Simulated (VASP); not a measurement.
# SiGe in VASP: single point with PBE+D3(BJ)

Aim: the single point of SiGe with PBE+D3(BJ).

All numbers are computed with VASP 6.6.1; they aren't measurements. Logs are shortened: lines on timing, memory, paths and dates and some standing lists are left out, and cuts for length are marked.

### 1 The cell of the first run

The cell holds a slab with vacuum, 4 atoms: a = 3.921 Å, b = 3.921 Å, c = 18.676 Å, α = 90.00°, β = 90.00°, γ = 120.00°.

### 2 Single point, PBE+D3(BJ)

INCAR reads:

```
ALGO = Normal
DIPOL = 0.5 0.5 0.348
EDIFF = 1E-6
ENCUT = 410
GGA = PE
GGA_COMPAT = False
IDIPOL = 3
ISIF = 2
ISMEAR = 0
IVDW = 12
LASPH = True
LCHARG = True
LDIPOL = True
LELF = True
LREAL = False
LVACPOTAV = True
LVHAR = True
LWAVE = False
NBANDS = 26
NELM = 120
NELMDL = -8
PREC = Accurate
SIGMA = 0.1
```

KPOINTS reads:

```
k-points
0
Gamma
  11 11 1
```

POSCAR reads:

```
SiGe
1.0
    3.9205605378      0.0000000000      0.0000000000
   -1.9602802689      3.3953050228      0.0000000000
    0.0000000000      0.0000000000     18.6764415326
Si Ge
2 2
Direct
    0.3333333333      0.6666666667      0.2791569223
    0.0000000000      1.0000000000      0.4545633547
    0.6666666667      0.3333333333      0.2409452567
    0.3333333333      0.6666666667      0.4167217493
```

Potentials or basis: VASP PAW PBE potentials, release 64 (Si, Ge_d).

Launch:

```
$ cat potpaw_PBE.64/Si/POTCAR potpaw_PBE.64/Ge_d/POTCAR > POTCAR
$ mpirun -np 1 vasp_std > vasp.out
```

OUTCAR:

```text
EDIFF = 1E-6
   ENCUT = 410
   GGA = PE
   ISIF = 2
   ISMEAR = 0
   IVDW = 12
   LASPH = True
   LREAL = False
   NELM = 120
   NELMDL = -8
   PREC = Accurate
 IVDW          = 12

 ion  position               nearest neighbor table
   1  0.333  0.667  0.279-   3 2.37   3 2.37   3 2.37   4 2.57
   2  0.000  0.000  0.455-   4 2.37   4 2.37   4 2.37
   3  0.667  0.333  0.241-   1 2.37   1 2.37   1 2.37
   4  0.333  0.667  0.417-   2 2.37   2 2.37   2 2.37   1 2.57

  LATTYP: Found a hexagonal cell.
 ALAT       =     3.9205605378
 C/A-ratio  =     4.7637171656

  Lattice vectors:

 A1 = (   3.9205605378,   0.0000000000,   0.0000000000)
 A2 = (  -1.9602802689,   3.3953050228,   0.0000000000)
 A3 = (   0.0000000000,   0.0000000000,  18.6764415326)

Analysis of symmetry for initial positions (statically):
=====================================================================
 Subroutine PRICEL returns:
 Original cell was already a primitive cell.

 Routine SETGRP: Setting up the symmetry group for a
 hexagonal supercell.

 Subroutine GETGRP returns: Found  6 space group operations
 (whereof  6 operations were pure point group operations)
 out of a pool of 24 trial point group operations.

The static configuration has the point symmetry C_3v.

Analysis of symmetry for dynamics (positions and initial velocities):
=====================================================================
 Subroutine PRICEL returns:
 Original cell was already a primitive cell.

 Routine SETGRP: Setting up the symmetry group for a
 hexagonal supercell.

 Subroutine GETGRP returns: Found  6 space group operations
 (whereof  6 operations were pure point group operations)
 out of a pool of 24 trial point group operations.

The dynamic configuration has the point symmetry C_3v.

 Subroutine INISYM returns: Found  6 space group operations
 (whereof  6 operations are pure point group operations),
 and found     1 'primitive' translations

----------------------------------------------------------------------------------------

                                     Primitive cell

  volume of cell :     248.6114

  direct lattice vectors                    reciprocal lattice vectors
     3.920560538  0.000000000  0.000000000     0.255065568  0.147262174  0.000000000
    -1.960280269  3.395305023  0.000000000     0.000000000  0.294524349  0.000000000
     0.000000000  0.000000000 18.676441533     0.000000000  0.000000000  0.053543390

  length of vectors
     3.920560538  3.920560538 18.676441533     0.294524349  0.294524349  0.053543390

  position of ions in fractional coordinates (direct lattice)
     0.333333333  0.666666667  0.279156922
     0.000000000  0.000000000  0.454563355
     0.666666667  0.333333333  0.240945257
     0.333333333  0.666666667  0.416721749

  ion indices of the primitive-cell ions
   primitive index   ion index
                 1           1
                 2           2
                 3           3
                 4           4

----------------------------------------------------------------------------------------

 KPOINTS: k-points

Automatic generation of k-mesh.
 Grid dimensions read from file:
 generate k-points for:   11   11    1

 Generating k-lattice:

  Cartesian coordinates                     Fractional coordinates (reciprocal lattice)
     0.023187779  0.013387470  0.000000000     0.090909091 -0.000000000  0.000000000
     0.000000000  0.026774941  0.000000000     0.000000000  0.090909091  0.000000000
     0.000000000  0.000000000  0.053543390     0.000000000  0.000000000  1.000000000

  Length of vectors
     0.026774941  0.026774941  0.053543390

  Shift w.r.t. Gamma in fractional coordinates (k-lattice)
     0.000000000  0.000000000  0.000000000

 Subroutine IBZKPT returns following result:
 ===========================================

 Found     16 irreducible k-points:

 Following reciprocal coordinates:
            Coordinates               Weight
  0.000000  0.000000  0.000000      1.000000
  0.090909  0.000000  0.000000      6.000000
  0.181818  0.000000  0.000000      6.000000
  0.272727  0.000000  0.000000      6.000000
  0.363636  0.000000  0.000000      6.000000
  0.454545 -0.000000  0.000000      6.000000
[... 8 lines left out ...]
  0.272727  0.272727  0.000000      6.000000
  0.363636  0.272727  0.000000      6.000000
   k-points           NKPTS =     16   k-points in BZ     NKDIM =     16   number of bands    NBANDS=     26
   number of dos      NEDOS =    301   number of ions     NIONS =      4
   total plane-waves  NPLWV =  98784
   dimension x,y,z NGX =    28 NGY =   28 NGZ =  126
   dimension x,y,z NGXF=    56 NGYF=   56 NGZF=  252
   ions per type =               2   2
   NGX,Y,Z   is equivalent  to a cutoff of  11.87, 11.87, 11.22 a.u.
   NGXF,Y,Z  is equivalent  to a cutoff of  23.75, 23.75, 22.43 a.u.
 SYSTEM =  unknown system
   PREC   = accura    normal or accurate (medium, high low for compatibility)
   ISTART =      0    job   : 0-new  1-cont  2-samecut
   ICHARG =      2    charge: 1-file 2-atom 10-const
   ISPIN  =      1    spin polarized calculation?
   LNONCOLLINEAR =      F non collinear calculations
   LSORBIT =      F    spin-orbit coupling
   LASPH  =      T    aspherical Exc in radial PAW
   ENCUT  =  410.0 eV  30.13 Ry    5.49 a.u.   6.47  6.47 30.83*2*pi/ulx,y,z
   NELM   =    120;   NELMIN=  2; NELMDL= -8     # of ELM steps
   EDIFF  = 0.1E-05   stopping-criterion for ELM
   LREAL  =      F    real-space projection
   EDIFFG = 0.1E-04   stopping-criterion for IOM
   NSW    =      0    number of steps for IOM
   IBRION =     -1    ionic relax: 0-MD 1-quasi-New 2-CG
   NFREE  =      0    steps in history (QN), initial steepest desc. (CG)
   ISIF   =      2    stress and relaxation
   ISYM   =      2    0-nonsym 1-usesym 2-fastsym
   POTIM  = 0.5000    time-step for ionic-motion
   TEBEG  =    0.0;   TEEND  =   0.0 temperature during run
   PSTRESS=    0.0 pullay stress
   NELECT =      36.0000    total number of electrons
   NUPDOWN=      -1.0000    fix difference up-down
   EMIN   =  10.00;   EMAX   =-10.00  energy-range for DOS
   EFERMI =   0.00;   METHOD = LEGACY
   ISMEAR =     0;   SIGMA  =   0.10  broadening in eV -4-tet -1-fermi 0-gaus
   EFERMI_NEDOS =   21; number of points for ismear=-14 and -15
   IALGO  =     38    algorithm
   IMIX   =      4    mixing-type and parameters
     AMIX     =   0.40;   BMIX     =  1.00
     AMIX_MAG =   1.60;   BMIX_MAG =  1.00
  volume/ion in A,a.u.               =      62.15       419.43
  Fermi-wavevector in a.u.,A,eV,Ry     =   0.859677  1.624554 10.055311  0.739045
  Thomas-Fermi vector in A             =   1.977068
   LORBIT       =      0    0 simple, 1 ext, 2 COOP (PROOUT), +10 PAW based schemes
   GGA     = PE    functional components
   LHFCALC =     F    Hartree Fock is set to
   AEXX    =    0.0000 exact exchange contribution
   IVDW    =    12    specifies the selected vdW correction
   LEPSILON=     F    determine dielectric tensor
   LRPA    =     F    only Hartree local field effects (RPA)
 non-spin polarized calculation
 Gauss-broadening in eV      SIGMA  =   0.10
  energy-cutoff  :      410.00
  volume of cell :      248.61
 maximum number of plane-waves:      4741
 NGX is ok and might be reduce to    28
   NGX = 13   NGY = 13   NGZ = 61

 dipolmoment           0.000000      0.000000     -0.003090 electrons x Angstroem

 number of electron      35.9999997 magnetization

 dipolmoment           0.000000      0.000000      0.005591 electrons x Angstroem

 Free energy of the ion-electron system (eV)
  ---------------------------------------------------
  ext. energy  EPLUGINS =         0.00000000
  ---------------------------------------------------
  free energy    TOTEN  =       -18.00431576 eV

  energy without entropy =      -17.99988884  energy(sigma->0) =      -18.00210230

 E-fermi :  -1.3227     XC(G=0):  -4.1274

 val. band max:       -1.3807502875   @ k =   0.2727   0.2727   0.0000
 cond. band min:      -1.2576358185   @ k =   0.2727   0.2727   0.0000
 fundamental gap:      0.1231144689
 Fermi energy:        -1.3227381034

 k-point     1 :       0.0000    0.0000    0.0000
  band No.  band energies     occupation
      1     -25.6047      2.00000
      2     -25.5703      2.00000
      3     -25.5703      2.00000
      4     -25.5290      2.00000
      5     -25.5290      2.00000
      6     -25.4492      2.00000
[... 18 lines left out ...]
     25       2.4814      0.00000
     26       3.0217      0.00000

 k-point     2 :       0.0909    0.0000    0.0000
  band No.  band energies     occupation
      1     -25.6042      2.00000
      2     -25.5706      2.00000
      3     -25.5703      2.00000
      4     -25.5290      2.00000
      5     -25.5282      2.00000
      6     -25.4486      2.00000
[... 18 lines left out ...]
     25       2.8991      0.00000
     26       3.1266      0.00000

 k-point     3 :       0.1818    0.0000    0.0000
  band No.  band energies     occupation
      1     -25.6030      2.00000
      2     -25.5715      2.00000
      3     -25.5703      2.00000
      4     -25.5292      2.00000
      5     -25.5264      2.00000
      6     -25.4474      2.00000
[... 18 lines left out ...]
     25       3.4339      0.00000
     26       3.7089      0.00000

 k-point     4 :       0.2727    0.0000    0.0000
  band No.  band energies     occupation
      1     -25.6015      2.00000
      2     -25.5726      2.00000
      3     -25.5703      2.00000
      4     -25.5295      2.00000
      5     -25.5239      2.00000
      6     -25.4458      2.00000
[... 18 lines left out ...]
     25       3.9434      0.00000
     26       4.5413      0.00000
[... 264 lines left out ...]
      1     -25.5986      2.00000
      2     -25.5740      2.00000
      3     -25.5710      2.00000
      4     -25.5281      2.00000
      5     -25.5214      2.00000
      6     -25.4428      2.00000
[... 18 lines left out ...]
     25       4.8826      0.00000
     26       5.8823      0.00000

 k-point    15 :       0.2727    0.2727    0.0000
  band No.  band energies     occupation
      1     -25.5984      2.00000
      2     -25.5738      2.00000
      3     -25.5712      2.00000
      4     -25.5273      2.00000
      5     -25.5222      2.00000
      6     -25.4426      2.00000
[... 18 lines left out ...]
     25       4.3443      0.00000
     26       4.6567      0.00000

 k-point    16 :       0.3636    0.2727    0.0000
  band No.  band energies     occupation
      1     -25.5981      2.00000
      2     -25.5738      2.00000
      3     -25.5715      2.00000
      4     -25.5267      2.00000
      5     -25.5225      2.00000
      6     -25.4423      2.00000
[... 18 lines left out ...]
     25       5.4407      0.00000
     26       5.6732      0.00000

------------------------ aborting loop because EDIFF is reached ----------------------------------------

 Edisp (eV)   -0.93830

 E8    (eV) :    -0.4234

  FORCE on cell =-STRESS in cart. coord.  units (eV):
  Direction    XX          YY          ZZ          XY          YZ          ZX
  --------------------------------------------------------------------------------------
  -------------------------------------------------------------------------------------
  Total      -0.19719    -0.19719    -0.14299     0.00000     0.00000    -0.00000
  in kB      -1.27081    -1.27081    -0.92152     0.00000     0.00000    -0.00000
  external pressure =       -1.15 kB  Pullay stress =        0.00 kB

 VOLUME and BASIS-vectors are now :
 -----------------------------------------------------------------------------
  energy-cutoff  :      410.00
  volume of cell :      248.61
      direct lattice vectors                 reciprocal lattice vectors
     3.920560538  0.000000000  0.000000000     0.255065568  0.147262174  0.000000000
    -1.960280269  3.395305023  0.000000000     0.000000000  0.294524349  0.000000000
     0.000000000  0.000000000 18.676441533     0.000000000  0.000000000  0.053543390

 POSITION                                       TOTAL-FORCE (eV/Angst)
 -----------------------------------------------------------------------------------
     -0.00000      2.26354      5.21366        -0.000000      0.000000     -0.000312
      0.00000      0.00000      8.48963        -0.000000      0.000000     -0.004233
      1.96028      1.13177      4.50000         0.000000     -0.000000      0.005746
     -0.00000      2.26354      7.78288        -0.000000      0.000000     -0.001200
 -----------------------------------------------------------------------------------
    total drift:                               -0.000002      0.000002      0.001916

  FREE ENERGIE OF THE ION-ELECTRON SYSTEM (eV)
  ---------------------------------------------------
  free  energy   TOTEN  =       -18.9426131109 eV

  energy  without entropy=      -18.9381861883  energy(sigma->0) =      -18.94039965

 vacuum level on the upper side and lower side of the slab         3.430         3.354
```

Wall time 4.4 min (1 thread of Intel Xeon 8259CL, shared host); peak memory 0.33 GiB.

Results:

- Free energy: -18.9426 eV
- Largest force: 0.006 eV/Å
- Band gap on the k mesh: 0.12 eV
- Dispersion energy per atom: -0.235 eV

Forces on the atoms (eV/Å):
```
Si   0.000  0.000  0.000
Si   0.000  0.000 -0.004
Ge   0.000  0.000  0.006
Ge   0.000  0.000 -0.001
```

Caveat: semilocal functionals underestimate gaps, and a narrow one can read as zero.
